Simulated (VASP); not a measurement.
# AlGa3N4: single point with PBE

The system is AlGa3N4.

```
Al N Ga
1.0
     3.15985    0.00000    0.00000
     0.00000    3.15985    0.00000
     0.00000    0.00000    8.91858
Al N Ga
1 4 3
Direct
  0.00000 0.00000 0.00000
  0.00000 0.50000 0.11762
  0.50000 0.00000 0.37309
  0.00000 0.50000 0.62691
  0.50000 0.00000 0.88238
  0.50000 0.50000 0.24591
  0.00000 0.00000 0.50000
  0.50000 0.50000 0.75409
```

* Program: VASP 6.6.1
* Task: single point
* Functional: PBE
* Potentials or basis: VASP PAW PBE potentials, release 64 (Al, N, Ga_d)
* Cutoff: 600 eV
* k mesh: 8 × 8 × 4
* Occupations: fermi-dirac, width 0.02 eV
* Spin: no spin polarisation

* Pressure: 5.6 GPa
* Largest force: 0.107 eV/Å
* Band gap on the k mesh: 2.26 eV

Forces in eV/Å, atoms in the order of the input:
```
Al   0.000  0.000  0.000
N    0.000  0.000 -0.107
N    0.000  0.000  0.002
N    0.000  0.000 -0.002
N    0.000  0.000  0.107
Ga   0.000  0.000 -0.023
Ga   0.000  0.000  0.000
Ga   0.000  0.000  0.023
```

Levels at points of the mesh, in eV from the valence-band top:
| k point | band 29 | band 30 | band 31 | band 32 | band 33 | band 34 |
| --- | --- | --- | --- | --- | --- | --- |
| (0.00, 0.00, 0.00) | -0.10 | 0.00 | 0.00 | 2.26 | 3.41 | 4.92 |
| (0.50, 0.00, 0.00) | -0.81 | -0.81 | -0.78 | 4.92 | 5.37 | 6.79 |
| (0.50, 0.50, 0.00) | -2.52 | -2.50 | -2.50 | 3.30 | 3.30 | 6.21 |
| (0.00, 0.00, 0.50) | -0.63 | -0.29 | -0.29 | 3.36 | 3.87 | 4.10 |
| (0.50, 0.00, 0.50) | -0.88 | -0.81 | -0.80 | 5.68 | 5.74 | 5.86 |
| (0.50, 0.50, 0.50) | -2.93 | -2.93 | -2.92 | 4.40 | 4.40 | 4.74 |

Wall time 2.1 min on 1 thread of Oxide Virtual Turin-like Processor (shared host), peak memory 0.29 GiB.

Caveat: the cell stands under pressure. A k mesh can miss the band edges.
